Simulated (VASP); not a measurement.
Here is a VASP 6.6.1 calculation.

File INCAR:

```
SYSTEM = Os
PREC = Accurate
ENCUT = 600
EDIFF = 1E-7
ISMEAR = 0
SIGMA = 0.1
LREAL = .FALSE.
LASPH = .TRUE.
NELM = 120
ALGO = Normal
ISIF = 3
LWAVE = .FALSE.
LCHARG = .FALSE.
GGA = PE
IBRION = 2
NSW = 100
EDIFFG = -0.05
GGA_COMPAT = .FALSE.
NELMIN = 4
```

KPOINTS

```
regular mesh
0
G
  10 10 10
  0 0 0
```

POSCAR

```
Os
1.0
   -1.5182944859      1.5182944859      1.5182944859
    1.5182944859     -1.5182944859      1.5182944859
    1.5182944859      1.5182944859     -1.5182944859
Os
1
Direct
    0.0000000000      0.0000000000      0.0000000000
```

Potentials or basis: VASP PAW PBE potentials, release 64 (Os).

Run with:

```console
$ cat potpaw_PBE.64/Os/POTCAR > POTCAR
$ mpirun -np 1 vasp_std > vasp.out
```

(1) Predict the relaxed cell.

(2) Predict the band gap on the k mesh.

(3) Predict the relaxed volume.

Answers

(1) a = 2.678 Å, b = 2.678 Å, c = 2.678 Å, α = 109.47°, β = 109.47°, γ = 109.47°.

(2) zero (bands 4 and 5 overlap by 3.99 eV).

(3) 14.79 Å³/atom.

Caveat: spin-orbit coupling is left out, which moves the levels of the heavy elements.

The PBE cell relaxation behind this took 36 s on one MPI rank of Intel Xeon 8481C. The host was shared with other jobs, which can slow a run.
